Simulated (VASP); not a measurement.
# Ca2Sc (P6/mmm) in VASP: a series of runs

Ca2Sc is run at these levels: PBE; tasks: relaxation of cell and atoms, single point.

All numbers are computed with VASP 6.6.1; they aren't measurements. Logs are shortened: lines on timing, memory, paths and dates and some standing lists are left out, and cuts for length are marked.

## (1) The cell of the first run

It takes space group P6/mmm (No. 191, hexagonal). The conventional cell has a = 3.867 Å, b = 3.867 Å, c = 4.482 Å, α = 90.00°, β = 90.00°, γ = 120.00°. Within 3.0 Å of Ca (site symmetry -6m2) lie 3 Ca at 2.23 Å. Within 4.2 Å of Sc (site symmetry 6/mmm) lie 12 Ca at 3.16 Å and 6 Sc at 3.87 Å.

The cell was generated, and may not be a known phase.

## (2) Relaxation of cell and atoms, PBE

INCAR

```
PREC = Accurate
ENCUT = 500
EDIFF = 1E-7
ISMEAR = 0
SIGMA = 0.1
LREAL = F
LASPH = T
NELM = 120
ALGO = Normal
ISIF = 3
LWAVE = F
LCHARG = F
GGA = PE
IBRION = 2
NSW = 90
EDIFFG = -0.04
GGA_COMPAT = F
NELMIN = 4
```

KPOINTS

```
Automatic mesh
0
Gamma
  6 6 4
```

POSCAR

```
Ca2Sc
1.0
    3.8673294100      0.0000000000      0.0000000000
   -1.9336647000      3.3492055100      0.0000000000
    0.0000000000      0.0000000000      4.4817818300
Ca Sc
2 1
Direct
    0.3333333300      0.6666666700      0.5000000000
    0.6666666700      0.3333333300      0.5000000000
    0.0000000000      0.0000000000      0.0000000000
```

Potentials or basis: VASP PAW PBE potentials, release 64 (Ca_sv, Sc_sv).

On the command line:

```sh
$ cat potpaw_PBE.64/Ca_sv/POTCAR potpaw_PBE.64/Sc_sv/POTCAR > POTCAR
$ mpirun -np 1 vasp_std > vasp.out
```

OUTCAR:

```text
PREC = Accurate
   ENCUT = 500
   EDIFF = 1E-7
   ISMEAR = 0
   LREAL = F
   LASPH = T
   NELM = 120
   ISIF = 3
   GGA = PE
   IBRION = 2
   NSW = 90
   EDIFFG = -0.04
   NELMIN = 4

 ion  position               nearest neighbor table
   1  0.333  0.667  0.500-   2 2.23   2 2.23   2 2.23   3 3.16   3 3.16   3 3.16   3 3.16   3 3.16
                             3 3.16
   2  0.667  0.333  0.500-   1 2.23   1 2.23   1 2.23   3 3.16   3 3.16   3 3.16   3 3.16   3 3.16
                             3 3.16
   3  0.000  0.000  0.000-   1 3.16   2 3.16   1 3.16   2 3.16   1 3.16   1 3.16   2 3.16   2 3.16
                             2 3.16   2 3.16   1 3.16   1 3.16

  LATTYP: Found a hexagonal cell.
 ALAT       =     3.8673294100
 C/A-ratio  =     1.1588828762

  Lattice vectors:

 A1 = (   3.8673294100,   0.0000000000,   0.0000000000)
 A2 = (  -1.9336647000,   3.3492055100,   0.0000000000)
 A3 = (   0.0000000000,   0.0000000000,   4.4817818300)

Analysis of symmetry for initial positions (statically):
=====================================================================
 Subroutine PRICEL returns:
 Original cell was already a primitive cell.

 Routine SETGRP: Setting up the symmetry group for a
 hexagonal supercell.

 Subroutine GETGRP returns: Found 24 space group operations
 (whereof 24 operations were pure point group operations)
 out of a pool of 24 trial point group operations.

The static configuration has the point symmetry D_6h.

Analysis of symmetry for dynamics (positions and initial velocities):
=====================================================================
 Subroutine PRICEL returns:
 Original cell was already a primitive cell.

 Routine SETGRP: Setting up the symmetry group for a
 hexagonal supercell.

 Subroutine GETGRP returns: Found 24 space group operations
 (whereof 24 operations were pure point group operations)
 out of a pool of 24 trial point group operations.

The dynamic configuration has the point symmetry D_6h.

 Subroutine INISYM returns: Found 24 space group operations
 (whereof 24 operations are pure point group operations),
 and found     1 'primitive' translations

----------------------------------------------------------------------------------------

                                     Primitive cell

  volume of cell :      58.0502

  direct lattice vectors                    reciprocal lattice vectors
     3.867329410  0.000000000  0.000000000     0.258576370  0.149289137  0.000000000
    -1.933664700  3.349205510  0.000000000     0.000000000  0.298578274  0.000000000
     0.000000000  0.000000000  4.481781830     0.000000000  0.000000000  0.223125542

  length of vectors
     3.867329410  3.867329404  4.481781830     0.298578273  0.298578274  0.223125542

  position of ions in fractional coordinates (direct lattice)
     0.333333330  0.666666670  0.500000000
     0.666666670  0.333333330  0.500000000
     0.000000000  0.000000000  0.000000000

  ion indices of the primitive-cell ions
   primitive index   ion index
                 1           1
                 2           2
                 3           3

----------------------------------------------------------------------------------------

 KPOINTS: Automatic mesh

Automatic generation of k-mesh.
 Grid dimensions read from file:
 generate k-points for:    6    6    4

 Generating k-lattice:

  Cartesian coordinates                     Fractional coordinates (reciprocal lattice)
     0.043096062  0.024881523  0.000000000     0.166666667  0.000000000  0.000000000
     0.000000000  0.049763046  0.000000000     0.000000000  0.166666667  0.000000000
     0.000000000  0.000000000  0.055781386     0.000000000  0.000000000  0.250000000

  Length of vectors
     0.049763046  0.049763046  0.055781386

  Shift w.r.t. Gamma in fractional coordinates (k-lattice)
     0.000000000  0.000000000  0.000000000

 Subroutine IBZKPT returns following result:
 ===========================================

 Found     21 irreducible k-points:

 Following reciprocal coordinates:
            Coordinates               Weight
  0.000000  0.000000  0.000000      1.000000
  0.166667  0.000000  0.000000      6.000000
  0.333333  0.000000  0.000000      6.000000
  0.500000  0.000000  0.000000      3.000000
  0.166667  0.166667  0.000000      6.000000
  0.333333  0.166667  0.000000     12.000000
[... 13 lines left out ...]
  0.333333  0.166667  0.500000     12.000000
  0.333333  0.333333  0.500000      2.000000
   k-points           NKPTS =     21   k-points in BZ     NKDIM =     21   number of bands    NBANDS=     19
   number of dos      NEDOS =    301   number of ions     NIONS =      3
   total plane-waves  NPLWV =  28224
   dimension x,y,z NGX =    28 NGY =   28 NGZ =   36
   dimension x,y,z NGXF=    56 NGYF=   56 NGZF=   72
   ions per type =               2   1
   NGX,Y,Z   is equivalent  to a cutoff of  12.04, 12.04, 13.35 a.u.
   NGXF,Y,Z  is equivalent  to a cutoff of  24.07, 24.07, 26.71 a.u.
 SYSTEM =  unknown system
   PREC   = accura    normal or accurate (medium, high low for compatibility)
   ISTART =      0    job   : 0-new  1-cont  2-samecut
   ICHARG =      2    charge: 1-file 2-atom 10-const
   ISPIN  =      1    spin polarized calculation?
   LNONCOLLINEAR =      F non collinear calculations
   LSORBIT =      F    spin-orbit coupling
   LASPH  =      T    aspherical Exc in radial PAW
   ENCUT  =  500.0 eV  36.75 Ry    6.06 a.u.   7.05  7.05  8.17*2*pi/ulx,y,z
   NELM   =    120;   NELMIN=  4; NELMDL= -5     # of ELM steps
   EDIFF  = 0.1E-06   stopping-criterion for ELM
   LREAL  =      F    real-space projection
   EDIFFG = -.4E-01   stopping-criterion for IOM
   NSW    =     90    number of steps for IOM
   IBRION =      2    ionic relax: 0-MD 1-quasi-New 2-CG
   NFREE  =      1    steps in history (QN), initial steepest desc. (CG)
   ISIF   =      3    stress and relaxation
   ISYM   =      2    0-nonsym 1-usesym 2-fastsym
   POTIM  = 0.5000    time-step for ionic-motion
   TEBEG  =    0.0;   TEEND  =   0.0 temperature during run
   PSTRESS=    0.0 pullay stress
   NELECT =      31.0000    total number of electrons
   NUPDOWN=      -1.0000    fix difference up-down
   EMIN   =  10.00;   EMAX   =-10.00  energy-range for DOS
   EFERMI =   0.00;   METHOD = LEGACY
   ISMEAR =     0;   SIGMA  =   0.10  broadening in eV -4-tet -1-fermi 0-gaus
   EFERMI_NEDOS =   21; number of points for ismear=-14 and -15
   IALGO  =     38    algorithm
   IMIX   =      4    mixing-type and parameters
     AMIX     =   0.40;   BMIX     =  1.00
     AMIX_MAG =   1.60;   BMIX_MAG =  1.00
  volume/ion in A,a.u.               =      19.35       130.58
  Fermi-wavevector in a.u.,A,eV,Ry     =   1.328192  2.509919 24.001953  1.764094
  Thomas-Fermi vector in A             =   2.457448
   LORBIT       =      0    0 simple, 1 ext, 2 COOP (PROOUT), +10 PAW based schemes
   GGA     = PE    functional components
   LHFCALC =     F    Hartree Fock is set to
   AEXX    =    0.0000 exact exchange contribution
   IVDW    =     0    specifies the selected vdW correction
   LEPSILON=     F    determine dielectric tensor
   LRPA    =     F    only Hartree local field effects (RPA)
 conjugate gradient relaxation of ions
 non-spin polarized calculation
 Gauss-broadening in eV      SIGMA  =   0.10
  energy-cutoff  :      500.00
  volume of cell :       58.05
 maximum number of plane-waves:      1488
   NGX = 15   NGY = 15   NGZ = 17

--------------------------------------- Ionic step        1  -------------------------------------------

 number of electron      31.0000007 magnetization

 Free energy of the ion-electron system (eV)
  ---------------------------------------------------
  ext. energy  EPLUGINS =         0.00000000
  ---------------------------------------------------
  free energy    TOTEN  =        -3.10194050 eV

  energy without entropy =       -3.07504207  energy(sigma->0) =       -3.08849129

 E-fermi :   5.4262     XC(G=0): -10.6398

 val. band max:        5.4180305598   @ k =   0.3333   0.0000   0.5000
 cond. band min:       5.4495996212   @ k =   0.1667   0.1667   0.5000
 fundamental gap:      0.0315690614
 Fermi energy:         5.4262470864

 k-point     1 :       0.0000    0.0000    0.0000
  band No.  band energies     occupation
      1     -43.8731      2.00000
      2     -36.3520      2.00000
      3     -34.0679      2.00000
      4     -22.6390      2.00000
      5     -22.4754      2.00000
      6     -22.4754      2.00000
[... 11 lines left out ...]
     18       7.2301      0.00000
     19       7.2316      0.00000
[... 534 lines left out ...]
 POSITION                                       TOTAL-FORCE (eV/Angst)
 -----------------------------------------------------------------------------------
     -0.00000      2.94302      2.52038         0.000000     -0.000000     -0.000000
      2.54873      1.47151      2.52038        -0.000000      0.000000      0.000000
     -0.00000      0.00000     -0.00000        -0.000000      0.000000     -0.000000
 -----------------------------------------------------------------------------------
    total drift:                               -0.000000      0.000000      0.000000

  FREE ENERGIE OF THE ION-ELECTRON SYSTEM (eV)
  ---------------------------------------------------
  free  energy   TOTEN  =        -7.3396463960 eV

  energy  without entropy=       -7.3117601629  energy(sigma->0) =       -7.32570328

[... ionic steps 4 to 9 ...]

--------------------------------------- Ionic step       10  -------------------------------------------

 number of electron      30.9999965 magnetization

------------------------ aborting loop because EDIFF is reached ----------------------------------------

  FORCE on cell =-STRESS in cart. coord.  units (eV):
  Direction    XX          YY          ZZ          XY          YZ          ZX
  --------------------------------------------------------------------------------------
  -------------------------------------------------------------------------------------
  Total       -2.1101155     -2.1101154     -1.8195994     -0.0000000      0.0000000     -0.0000000
  in kB      -29.7622662    -29.7622661    -25.6646626     -0.0000001      0.0000000     -0.0000000
  external PRESSURE =     -28.3963983 kB  Pullay stress =       0.0000000 kB

 VOLUME and BASIS-vectors are now :
 -----------------------------------------------------------------------------
  energy-cutoff  :      500.00
  volume of cell :      113.59
      direct lattice vectors                 reciprocal lattice vectors
     5.978945156  0.000000004  0.000000000     0.167253583  0.096563901  0.000000000
    -2.989472567  5.177918380 -0.000000000    -0.000000000  0.193127803  0.000000000
    -0.000000000 -0.000000000  3.669197030    -0.000000000  0.000000000  0.272539194
[... 38 lines left out ...]
 POSITION                                       TOTAL-FORCE (eV/Angst)
 -----------------------------------------------------------------------------------
     -0.00000      3.30465      1.71946         0.000000      0.000000     -0.000000
      2.86191      1.65232      1.71946        -0.000000     -0.000000      0.000000
      5.72382      0.00000      0.00000        -0.000000     -0.000000     -0.000000
 -----------------------------------------------------------------------------------
    total drift:                                0.000000      0.000000     -0.000000

  FREE ENERGIE OF THE ION-ELECTRON SYSTEM (eV)
  ---------------------------------------------------
  free  energy   TOTEN  =        -9.1749130424 eV

  energy  without entropy=       -9.1230882086  energy(sigma->0) =       -9.14900063

--------------------------------------- Ionic step       12  -------------------------------------------

 number of electron      31.0000014 magnetization

 Free energy of the ion-electron system (eV)
  ---------------------------------------------------
  ext. energy  EPLUGINS =         0.00000000
  ---------------------------------------------------
  free energy    TOTEN  =        -9.18619240 eV

  energy without entropy =       -9.13128734  energy(sigma->0) =       -9.15873987

 E-fermi :   2.6004     XC(G=0):  -8.5296

 val. band max:        2.5949983582   @ k =   0.5000   0.0000   0.5000
 cond. band min:       2.6078709839   @ k =   0.5000   0.0000   0.2500
 fundamental gap:      0.0128726258
 Fermi energy:         2.6004379909

 k-point     1 :       0.0000    0.0000    0.0000
  band No.  band energies     occupation
      1     -47.5865      2.00000
      2     -38.8184      2.00000
      3     -38.7680      2.00000
      4     -26.2132      2.00000
      5     -26.2132      2.00000
      6     -26.1179      2.00000
[... 11 lines left out ...]
     18       2.8190      0.00200
     19       3.8866      0.00000
[... 460 lines left out ...]
 POSITION                                       TOTAL-FORCE (eV/Angst)
 -----------------------------------------------------------------------------------
     -0.00000      3.33916      1.74644         0.000000      0.000000      0.000000
      2.89180      1.66958      1.74644         0.000000     -0.000000     -0.000000
     -0.00000      0.00000      0.00000        -0.000000      0.000000     -0.000000
 -----------------------------------------------------------------------------------
    total drift:                                0.000000      0.000000      0.000000

  FREE ENERGIE OF THE ION-ELECTRON SYSTEM (eV)
  ---------------------------------------------------
  free  energy   TOTEN  =        -9.1861924028 eV

  energy  without entropy=       -9.1312873442  energy(sigma->0) =       -9.15873987

 reached required accuracy - stopping structural energy minimisation
```

Run time: 6.1 min. Hardware: 1 thread of Intel Xeon (Emerald Rapids), shared host; peak memory 0.19 GiB.

What came out:

| Property | Result |
| --- | --- |
| Free energy | -9.1862 eV |
| Relaxed volume | 33.73 Å³/atom |
| Relaxed cell | a = 5.784 Å, b = 5.784 Å, c = 3.493 Å, α = 90.00°, β = 90.00°, γ = 120.00° |
| Space group after relaxing (to 0.1 Å) | P6/mmm (No. 191) |
| Energy gained by relaxing | 2028.1 meV/atom |
| Ionic steps | 12 |
| Pressure after relaxing | 0.0 GPa |
| Band gap on the k mesh | zero (an odd number of electrons rules out a gap without spin polarisation) |

The path:
```tsv
step	energy change (eV)	largest force (eV/Å)	pressure (GPa)	volume (Å³)
1	0.0000	0.0000	32.65	58.05
2	-3.9275	0.0000	3.06	97.38
3	-4.2377	0.0000	-0.31	113.43
4	-4.0296	0.0000	-3.46	150.35
5	-4.2722	0.0000	-1.68	125.12
6	-5.0381	0.0000	-2.37	122.76
7	-5.3043	0.0000	-2.17	102.96
8	-5.7894	0.0000	-2.98	117.61
9	-5.9758	0.0000	-2.78	112.02
10	-5.9706	0.0000	-2.84	113.59
11	-6.0730	0.0000	1.02	97.57
12	-6.0843	0.0000	0.00	101.18
```

Final structure:
```
CELL_PARAMETERS angstrom
5.78359 0.00000 0.00000
-2.89180 5.00874 0.00000
0.00000 0.00000 3.49287
ATOMIC_POSITIONS crystal
Ca 0.33333 0.66667 0.50000
Ca 0.66667 0.33333 0.50000
Sc 0.00000 0.00000 0.00000
```

Caveat: the volume moved by over 15 % at a fixed basis, so the end points are rough.

## (3) Single point, PBE

This run uses another cell than the first one, of 33.93 Å³/atom.

INCAR

```
SYSTEM = Ca2Sc
ALGO = Normal
EDIFF = 1E-6
ENCUT = 500
GGA = PE
GGA_COMPAT = .False.
ISIF = 2
ISMEAR = 0
LASPH = .True.
LCHARG = .False.
LREAL = .False.
LWAVE = .False.
NBANDS = 22
NELM = 120
PREC = Accurate
SIGMA = 0.1
```

KPOINTS

```
k-points
0
Gamma
  3 3 6
  0 0 0
```

POSCAR

```
Ca2Sc
1.0
    5.9051632482      0.0000000000      0.0000000000
   -2.9525816241      5.1140213864      0.0000000000
    0.0000000000      0.0000000000      3.3707895875
Ca Sc
2 1
Direct
    0.3333333333      0.6666666667      0.5000000000
    0.6666666667      0.3333333333      0.5000000000
    0.0000000000      0.0000000000      0.0000000000
```

Potentials or basis: VASP PAW PBE potentials, release 64 (Ca_sv, Sc_sv).

On the command line:

```sh
$ cat potpaw_PBE.64/Ca_sv/POTCAR potpaw_PBE.64/Sc_sv/POTCAR > POTCAR
$ mpirun -np 1 vasp_std > vasp.out
```

Wall time 44 s (1 thread of Intel Xeon 8481C, shared host); peak memory 0.25 GiB.

Results (log left out):

```yaml
Free_energy: -9.2447 eV
Pressure: 0.3 GPa
Band_gap_on_the_k_mesh: zero (an odd number of electrons rules out a gap without spin polarisation)
```

Levels at points of the mesh, in eV from the Fermi level:
```csv
k point,band 13,band 14,band 15,band 16,band 17,band 18
"(0.00, 0.00, 0.00)",-4.38,-0.42,-0.03,-0.03,0.10,0.10
"(0.00, 0.00, 0.50)",-1.18,-1.09,-0.17,-0.17,-0.11,-0.11
```

Caveat: the k points lie up to 0.41 Å⁻¹ apart, too coarse for converged energies and pressures of a metal.

The gap in the log of VASP goes by the Fermi energy; the results here count the filled bands.